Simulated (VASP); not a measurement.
FeNi, 2 atoms in the cell. Symmetry: P4/mmm, No. 123, tetragonal system. The conventional cell has a = 2.520 Å, b = 2.520 Å, c = 3.591 Å, α = 90.00°, β = 90.00°, γ = 90.00°. Within 3.3 Å of Fe (site symmetry 4/mmm) lie 4 Fe at 2.52 Å and 8 Ni at 2.53 Å. Ni (site symmetry 4/mmm) has 4 Ni at 2.52 Å and 8 Fe at 2.53 Å within 3.3 Å. 

```yaml
Program: VASP 6.6.1
Task: single point
Functional: PBEsol
Potentials_or_basis: VASP PAW PBE potentials, release 64 (Fe, Ni)
Cutoff: 520 eV
k_mesh: 16 × 16 × 12
Occupations: gaussian, width 0.1 eV
Spin: collinear spin, ferromagnetic start
Starting_moments: "[2.79, 0.75] μB"
Dipole_correction: no
Further_INCAR_settings: ALGO = Fast; EDIFF = 1e-06; NBANDS = 20
```

Potentials or basis: VASP PAW PBE potentials, release 64 (Fe, Ni).

The run is started by

```sh
$ cat potpaw_PBE.64/Fe/POTCAR potpaw_PBE.64/Ni/POTCAR > POTCAR
$ mpirun -np 1 vasp_std > vasp.out
```

Hardware: 1 thread of Intel(R) Xeon(R) Platinum 8488C (Sapphire Rapids) (shared host).

Task: Estimate the wall time of this run.

Result: Run time: 2.9 min on 1 thread of Intel(R) Xeon(R) Platinum 8488C (Sapphire Rapids), on a shared host, peak memory 0.33 GiB. Counts: scf iterations 16, k points 315.
